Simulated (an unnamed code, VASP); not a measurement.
Two plane-wave programs on La

```
La
1.0
     3.59962    0.00000    0.00000
    -1.79981    3.11736    0.00000
     0.00000    0.00000   11.55244
La
4
Cartesian
  -1.7998 3.1174 0.0000
  1.7998 3.1174 5.7762
  0.0000 2.0782 8.6643
  1.7998 1.0391 2.8881
```

Alike in both runs: task single point; functional LDA; k mesh 10 × 10 × 3; no spin polarisation.

```csv
,VASP,unnamed code
version,VASP 6.6.1,unnamed code
potentials or method,"VASP PAW LDA potentials, release 64 (La)","plane waves (420 eV) with PAW, scalar-relativistic"
plane-wave cutoff (eV),520,420
occupations,"methfessel-paxton of order 1, width 0.3 eV","cold, width 0.3 eV"
valence electrons in the cell,44,44
```

|  | VASP | unnamed code | unnamed code less VASP |
| --- | --- | --- | --- |
| pressure (GPa) | -0.2 | -0.1 | +0.08 |
| traceless stress, the component that is largest in VASP (GPa) | -0.09 | 0.04 | +0.124 |

The unnamed code warns that its potentials were made for another functional, while VASP's fit it. LDA's correlation is that of Perdew and Zunger in VASP and of Perdew and Wang (1992) in the unnamed code.

Spin-orbit coupling is off throughout.

Run times:

- unnamed code: 3.3 s of wall time on 2 threads of an Arm Neoverse V1, started by `dft run input.yaml --threads 2 --pin off --max-ram 5120MiB --backend cpu --events-out ev --progress --plain --runs-dir out`.

Each time is that of a single run on a host shared with other jobs, which can slow it. A run may also have computed things that aren't shown. The unnamed code was a development build.
